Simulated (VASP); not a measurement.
# Ho2O (Fmmm) in VASP: notebook, part 2 of 2

VASP 6.6.1. Earlier steps stand in the parts before.

## 3. Single point, PBE

This run uses another cell than the first one, of 20.71 Å³/atom.

The input, INCAR:

```
PREC = Accurate
ENCUT = 600
EDIFF = 1E-6
ISMEAR = 0
SIGMA = 0.2
LREAL = False
LASPH = True
NELM = 200
ALGO = Normal
ISIF = 2
LWAVE = False
LCHARG = True
GGA = PE
LELF = True
LVHAR = True
NBANDS = 19
GGA_COMPAT = False
LMAXMIX = 6
```

The input, KPOINTS:

```
Automatic mesh
0
Gamma
  7 7 7
```

The input, POSCAR:

```
Ho2O
1.0
    0.0000000000      2.9852970214      6.2018361468
    1.6776038698      0.0000000000      6.2018361468
    1.6776038698      2.9852970214      0.0000000000
Ho O
2 1
Direct
    0.3682555476      0.3682555476      0.6317444524
    0.6317444524      0.6317444524      0.3682555476
    0.0000000000      0.0000000000      0.0000000000
```

Potentials or basis: VASP PAW PBE potentials, release 64 (Ho_3, O), 4f in core.

Run with:

```
$ cat potpaw_PBE.64/Ho_3/POTCAR potpaw_PBE.64/O/POTCAR > POTCAR
$ mpirun -np 1 vasp_std > vasp.out
```

OUTCAR:

```text
PREC = Accurate
   ENCUT = 600
   EDIFF = 1E-6
   ISMEAR = 0
   LREAL = False
   LASPH = True
   NELM = 200
   ISIF = 2
   GGA = PE

 ion  position               nearest neighbor table
   1  0.368  0.368  0.632-   3 2.34   3 2.34   2 3.27   2 3.38   2 3.38
   2  0.632  0.632  0.368-   3 2.34   3 2.34   1 3.27   1 3.38   1 3.38
   3  0.000  0.000  0.000-   2 2.34   2 2.34   1 2.34   1 2.34

  LATTYP: Found a face centered orthorhombic cell.
 ALAT       =     3.3552077396
 B/A-ratio  =     1.7795005574
 C/A-ratio  =     3.6968418221

  Lattice vectors:

 A1 = (   0.0000000000,   2.9852970214,   6.2018361468)
 A2 = (   1.6776038698,   0.0000000000,   6.2018361468)
 A3 = (   1.6776038698,   2.9852970214,   0.0000000000)

Analysis of symmetry for initial positions (statically):
=====================================================================
 Subroutine PRICEL returns:
 Original cell was already a primitive cell.

 Routine SETGRP: Setting up the symmetry group for a
 face centered orthorhombic supercell.

 Subroutine GETGRP returns: Found  8 space group operations
 (whereof  8 operations were pure point group operations)
 out of a pool of  8 trial point group operations.

The static configuration has the point symmetry D_2h.

Analysis of symmetry for dynamics (positions and initial velocities):
=====================================================================
 Subroutine PRICEL returns:
 Original cell was already a primitive cell.

 Routine SETGRP: Setting up the symmetry group for a
 face centered orthorhombic supercell.

 Subroutine GETGRP returns: Found  8 space group operations
 (whereof  8 operations were pure point group operations)
 out of a pool of  8 trial point group operations.

The dynamic configuration has the point symmetry D_2h.

 Subroutine INISYM returns: Found  8 space group operations
 (whereof  8 operations are pure point group operations),
 and found     1 'primitive' translations

----------------------------------------------------------------------------------------

                                     Primitive cell

  volume of cell :      62.1194

  direct lattice vectors                    reciprocal lattice vectors
     0.000000000  2.985297021  6.201836147    -0.298044138  0.167487522  0.080621285
     1.677603870  0.000000000  6.201836147     0.298044138 -0.167487522  0.080621285
     1.677603870  2.985297021  0.000000000     0.298044138  0.167487522 -0.080621285

  length of vectors
     6.882933234  6.424727725  3.424376301     0.351257982  0.351257982  0.351257982

  position of ions in fractional coordinates (direct lattice)
     0.368255548  0.368255548  0.631744452
     0.631744452  0.631744452  0.368255548
     0.000000000  0.000000000  0.000000000

  ion indices of the primitive-cell ions
   primitive index   ion index
                 1           1
                 2           2
                 3           3

----------------------------------------------------------------------------------------

 KPOINTS: Automatic mesh

Automatic generation of k-mesh.
 Grid dimensions read from file:
 generate k-points for:    7    7    7

 Generating k-lattice:

  Cartesian coordinates                     Fractional coordinates (reciprocal lattice)
    -0.042577734  0.023926789  0.011517326     0.142857143 -0.000000000  0.000000000
     0.042577734 -0.023926789  0.011517326    -0.000000000  0.142857143  0.000000000
     0.042577734  0.023926789 -0.011517326     0.000000000  0.000000000  0.142857143

  Length of vectors
     0.050179712  0.050179712  0.050179712

  Shift w.r.t. Gamma in fractional coordinates (k-lattice)
     0.000000000  0.000000000  0.000000000

 Subroutine IBZKPT returns following result:
 ===========================================

 Found     64 irreducible k-points:

 Following reciprocal coordinates:
            Coordinates               Weight
  0.000000  0.000000  0.000000      1.000000
  0.142857  0.000000 -0.000000      8.000000
  0.285714  0.000000  0.000000      8.000000
  0.428571  0.000000 -0.000000      8.000000
  0.142857  0.142857  0.000000      2.000000
  0.285714  0.142857 -0.000000      8.000000
[... 16 lines left out ...]
  0.000000  0.142857  0.142857      2.000000
  0.285714  0.142857  0.142857      4.000000
 [... further k-points ...]
   k-points           NKPTS =     64   k-points in BZ     NKDIM =     64   number of bands    NBANDS=     19
   number of dos      NEDOS =    301   number of ions     NIONS =      3
   total plane-waves  NPLWV =  84672
   dimension x,y,z NGX =    56 NGY =   54 NGZ =   28
   dimension x,y,z NGXF=   112 NGYF=  108 NGZF=   56
   ions per type =               2   1
   NGX,Y,Z   is equivalent  to a cutoff of  13.53, 13.97, 13.59 a.u.
   NGXF,Y,Z  is equivalent  to a cutoff of  27.05, 27.95, 27.19 a.u.
 SYSTEM =  unknown system
   PREC   = accura    normal or accurate (medium, high low for compatibility)
   ISTART =      0    job   : 0-new  1-cont  2-samecut
   ICHARG =      2    charge: 1-file 2-atom 10-const
   ISPIN  =      1    spin polarized calculation?
   LNONCOLLINEAR =      F non collinear calculations
   LSORBIT =      F    spin-orbit coupling
   LASPH  =      T    aspherical Exc in radial PAW
   ENCUT  =  600.0 eV  44.10 Ry    6.64 a.u.  13.75 12.83  6.84*2*pi/ulx,y,z
   NELM   =    200;   NELMIN=  2; NELMDL= -5     # of ELM steps
   EDIFF  = 0.1E-05   stopping-criterion for ELM
   LREAL  =      F    real-space projection
[... 7 lines left out ...]
   TEBEG  =    0.0;   TEEND  =   0.0 temperature during run
   PSTRESS=    0.0 pullay stress
   NELECT =      24.0000    total number of electrons
   NUPDOWN=      -1.0000    fix difference up-down
   EMIN   =  10.00;   EMAX   =-10.00  energy-range for DOS
   EFERMI =   0.00;   METHOD = LEGACY
   ISMEAR =     0;   SIGMA  =   0.20  broadening in eV -4-tet -1-fermi 0-gaus
   EFERMI_NEDOS =   21; number of points for ismear=-14 and -15
   IALGO  =     38    algorithm
   IMIX   =      4    mixing-type and parameters
     AMIX     =   0.40;   BMIX     =  1.00
     AMIX_MAG =   1.60;   BMIX_MAG =  1.00
  volume/ion in A,a.u.               =      20.71       139.73
  Fermi-wavevector in a.u.,A,eV,Ry     =   1.192347  2.253210 19.343300  1.421692
  Thomas-Fermi vector in A             =   2.328388
   LORBIT       =      0    0 simple, 1 ext, 2 COOP (PROOUT), +10 PAW based schemes
   GGA     = PE    functional components
   LHFCALC =     F    Hartree Fock is set to
   AEXX    =    0.0000 exact exchange contribution
   IVDW    =     0    specifies the selected vdW correction
   LEPSILON=     F    determine dielectric tensor
   LRPA    =     F    only Hartree local field effects (RPA)
 non-spin polarized calculation
 Gauss-broadening in eV      SIGMA  =   0.20
  energy-cutoff  :      600.00
  volume of cell :       62.12
 maximum number of plane-waves:      2089
   NGX = 27   NGY = 25   NGZ = 13

 number of electron      23.9999999 magnetization

 Free energy of the ion-electron system (eV)
  ---------------------------------------------------
  ext. energy  EPLUGINS =         0.00000000
  ---------------------------------------------------
  free energy    TOTEN  =       -18.68104215 eV

  energy without entropy =      -18.65596873  energy(sigma->0) =      -18.66850544

 E-fermi :   4.2717     XC(G=0): -10.4567

 val. band max:        4.2215269938   @ k =  -0.2857   0.1429   0.4286
 cond. band min:       4.3038450783   @ k =   0.1429   0.1429   0.0000
 fundamental gap:      0.0823180845
 Fermi energy:         4.2716801248

 k-point     1 :       0.0000    0.0000    0.0000
  band No.  band energies     occupation
      1     -20.8016      2.00000
      2     -19.7987      2.00000
      3     -19.7814      2.00000
      4     -19.7220      2.00000
      5     -19.6604      2.00000
      6     -19.6469      2.00000
[... 11 lines left out ...]
     18       7.8727      0.00000
     19       8.0883      0.00000

 k-point     2 :       0.1429    0.0000   -0.0000
  band No.  band energies     occupation
      1     -20.7177      2.00000
      2     -19.8989      2.00000
      3     -19.8558      2.00000
      4     -19.7863      2.00000
      5     -19.7728      2.00000
      6     -19.7158      2.00000
[... 476 lines left out ...]
 k-point    24 :       0.2857    0.1429    0.1429
  band No.  band energies     occupation
      1     -20.7315      2.00000
      2     -19.9159      2.00000
      3     -19.8519      2.00000
      4     -19.8287      2.00000
      5     -19.7118      2.00000
      6     -19.6488      2.00000
[... 11 lines left out ...]
     18       7.1905      0.00000
     19       8.0586      0.00000

 [... further k-points ...]

------------------------ aborting loop because EDIFF is reached ----------------------------------------

  FORCE on cell =-STRESS in cart. coord.  units (eV):
  Direction    XX          YY          ZZ          XY          YZ          ZX
  --------------------------------------------------------------------------------------
  -------------------------------------------------------------------------------------
  Total        0.4329591      0.4629798      0.3763000      0.0000000      0.0000000      0.0000000
  in kB       11.1668386     11.9411293      9.7054916      0.0000000      0.0000000      0.0000000
  external PRESSURE =      10.9378198 kB  Pullay stress =       0.0000000 kB

 VOLUME and BASIS-vectors are now :
 -----------------------------------------------------------------------------
  energy-cutoff  :      600.00
  volume of cell :       62.12
      direct lattice vectors                 reciprocal lattice vectors
     0.000000000  2.985297021  6.201836147    -0.298044138  0.167487522  0.080621285
     1.677603870  0.000000000  6.201836147     0.298044138 -0.167487522  0.080621285
     1.677603870  2.985297021  0.000000000     0.298044138  0.167487522 -0.080621285

 POSITION                                       TOTAL-FORCE (eV/Angst)
 -----------------------------------------------------------------------------------
      1.67760      2.98530      4.56772         0.000000      0.000000     -0.058885
      1.67760      2.98530      7.83595         0.000000      0.000000      0.058885
      0.00000      0.00000      0.00000         0.000000      0.000000     -0.000000
 -----------------------------------------------------------------------------------
    total drift:                                0.000000      0.000000      0.000000

  FREE ENERGIE OF THE ION-ELECTRON SYSTEM (eV)
  ---------------------------------------------------
  free  energy   TOTEN  =       -18.6810421474 eV

  energy  without entropy=      -18.6559687347  energy(sigma->0) =      -18.66850544
```

stdout:

```text
POSCAR found type information on POSCAR HoO
 POSCAR found :  2 types and       3 ions
 scaLAPACK will be used
 LDA part: xc-table for (Slater+PW92), standard interpolation
 POSCAR, INCAR and KPOINTS ok, starting setup
 FFT: planning ... GRIDC
 FFT: planning ... GRID_SOFT
 FFT: planning ... GRID
 WAVECAR not read
 entering main loop
```

Wall time 3.1 min (1 thread of Intel Xeon 6975P-C (Granite Rapids), shared host); peak memory 0.32 GiB.

What came out:

- Free energy: -18.6810 eV
- Pressure: 1.1 GPa
- Largest force: 0.059 eV/Å
- Band gap on the k mesh: zero (bands 12 and 13 overlap by 0.44 eV)

Forces in eV/Å, atoms in the order of the input:
```
Ho   0.000  0.000 -0.059
Ho   0.000  0.000  0.059
O    0.000  0.000  0.000
```

Caveat: spin-orbit coupling is left out, which moves the levels of the heavy elements; the 4f electrons are frozen in the core, so they carry no moment and show no levels; the run has no spin polarisation. Spin polarisation is off, so any magnetic state and its effect on volume and gap are missing.

The gap in the log of VASP goes by the Fermi energy; the results here count the filled bands.